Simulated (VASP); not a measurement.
Input of a VASP 6.6.1 run:

File POSCAR:

```
PtS2
1.0
    3.5821244920      0.0000000000      0.0000000000
   -1.7910622460      3.1022108095      0.0000000000
    0.0000000000      0.0000000000     23.5400000000
S Pt
2 1
Direct
    0.0000000000      0.0000000000      0.5731656820
    0.3333333333      0.6666666667      0.6764250931
    0.6666666667      0.3333333333      0.6246794288
```

INCAR.step1

```
SYSTEM = PtS2
ALGO = Normal
DIPOL = 0.5 0.5 0.625
EDIFF = 1E-5
ENCUT = 400
GGA = PE
GGA_COMPAT = .False.
IDIPOL = 3
ISIF = 2
ISMEAR = 0
LASPH = .True.
LCHARG = .False.
LDIPOL = .True.
LREAL = .False.
LWAVE = .True.
NBANDS = 18
NELM = 120
NELMDL = -8
PREC = Accurate
SIGMA = 0.04
```

INCAR.step2

```
SYSTEM = PtS2
ALGO = Normal
DIPOL = 0.5 0.5 0.625
EDIFF = 1E-6
ENCUT = 400
GGA = PE
GGA_COMPAT = .False.
HFSCREEN = 0.2079
IDIPOL = 3
ISIF = 2
ISMEAR = 0
ISTART = 1
LASPH = .True.
LCHARG = .False.
LDIPOL = .True.
LHFCALC = .True.
LREAL = .False.
LWAVE = .False.
NBANDS = 18
NELM = 120
PREC = Accurate
PRECFOCK = Normal
SIGMA = 0.04
```

File KPOINTS:

```
k-points
0
Gamma
  6 6 1
  0 0 0
```

Potentials or basis: VASP PAW PBE potentials, release 64 (S, Pt).

Run with:

```sh
$ cat potpaw_PBE.64/S/POTCAR potpaw_PBE.64/Pt/POTCAR > POTCAR
$ cp INCAR.step1 INCAR
$ mpirun -np 1 vasp_std > vasp.out
$ cp INCAR.step2 INCAR
$ mpirun -np 1 vasp_std > vasp.out
```

**Question.** What does it give for the band gap on the k mesh?

**Answer.** 2.85 eV (least direct gap 2.96 eV).

**Question.** What does it give for the largest force?

**Answer.** 0.345 eV/Å.

Forces on the atoms (eV/Å):
```
S    0.000  0.000  0.289
S    0.000  0.000 -0.345
Pt   0.000  0.000  0.056
```

Caveat: the PAW data sets were made with another functional, which shifts forces and pressure a little; spin-orbit coupling is left out, which moves the levels of the heavy elements.

Cost: the HSE06 single point behind this (3 atoms in its input) took 19 min on one MPI rank of virtual AMD Turin. The host was shared with other jobs, which can slow a run.
